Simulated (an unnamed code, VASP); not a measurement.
## TiH3: VASP beside the unnamed code

```xyz
8
Lattice="3.1646 -0.0006 -0.0002 -1.5828 2.7434 0.0006 -0.0003 0.0011 5.5842" Properties=species:S:1:pos:R:3 pbc="T T T"
Ti   -0.0005    1.8265    1.3969
Ti    1.5806    0.9153    4.1877
H    -0.0001    1.8302    3.3174
H    -0.0006    1.8302    5.0597
H     1.5830    0.9153    2.2672
H     1.5826    0.9149    0.5247
H     0.0004   -0.0005    1.3943
H    -0.0010    0.0008    4.1905
```

Change from the starting cell: cell x1, atoms moved at random (sigma 0.15 Å) and cell strained at random (1.5 %), then relaxed without symmetry.

Alike in both runs: functional PBE; k mesh 9 × 9 × 4; occupations gaussian, width 0.2 eV; no spin polarisation.

The unnamed code relaxed the structure, and its values are those at the end. VASP's run is a single point on that final structure, the one shown.

```csv
,VASP,unnamed code
version,VASP 6.6.1,unnamed code
potentials or method,"VASP PAW PBE potentials, release 64 (Ti_sv, H), cutoff 520 eV","scalar-relativistic, plane waves, PAW"
valence electrons in the cell,30,30
```

The unnamed code gave:

```
gap on the k mesh at the Fermi level (eV) : none
pressure (GPa)                            : 0.0
rms of the force components (eV/Å)        : 0.003
```

Question: What did VASP give for the same quantities?

Answer: gap on the k mesh at the Fermi level (eV): none; pressure (GPa): -0.1; rms of the force components (eV/Å): 0.003.

A gap of «none» marks a metal or a gap that the smearing closes. With one functional, cell and mesh, what is left measures potentials, basis and numerics.

Cost of the runs:

- unnamed code: 70 s of wall time on 1 thread of an Intel Xeon Platinum 8488C (Sapphire Rapids), started by `dft run input.yaml --threads 1 --pin off --max-ram 2048MiB --backend cpu --events-out ev --progress --plain --runs-dir out`.

Each run was timed once on a shared host, so it is rough. The unnamed code's time covers its whole relaxation, of 6 steps. The unnamed code was a development build.
